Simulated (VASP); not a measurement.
Set up this calculation in VASP 6.6.1, as the native input.

```yaml
Task: single point
Functional: PBEsol
Potentials_or_basis: VASP PAW PBE potentials, release 64 (K_sv)
Cutoff: 500 eV
k_mesh: 6 × 6 × 6
Occupations: fermi-dirac, width 0.1 eV
Spin: no spin polarisation
Dipole_correction: no
Further_INCAR_settings: ALGO = Normal; EDIFF = 1e-06; NBANDS = 10
```

The structure of K lies in POSCAR:

```
K
1.0
    0.0000000000      3.2900000000      3.2900000000
    3.2900000000      0.0000000000      3.2900000000
    3.2900000000      3.2900000000      0.0000000000
K
1
Direct
    0.0000000000      0.0000000000      0.0000000000
```

This isn't the form of K at room conditions, which is bcc.

One way to write it, as run:

INCAR

```
SYSTEM = K
PREC = Accurate
ENCUT = 500
EDIFF = 1E-6
ISMEAR = -1
SIGMA = 0.1
LREAL = .False.
LASPH = .True.
NELM = 120
ALGO = Normal
ISIF = 2
LWAVE = .False.
LCHARG = .False.
GGA = PS
NBANDS = 10
GGA_COMPAT = .False.
```

KPOINTS

```
regular mesh
0
Gamma
  6 6 6
  0 0 0
```

Potentials or basis: VASP PAW PBE potentials, release 64 (K_sv).

The run is started by

```bash
$ cat potpaw_PBE.64/K_sv/POTCAR > POTCAR
$ mpirun -np 1 vasp_std > vasp.out
```

It gave:

```yaml
Pressure: 0.0 GPa
Band_gap_on_the_k_mesh: zero (an odd number of electrons rules out a gap without spin polarisation)
```

Caveat: the PAW data sets were made with another functional, which shifts forces and pressure a little.

Wall time 21 s on 1 thread of Intel Xeon 8259CL (shared host), peak memory 0.19 GiB.
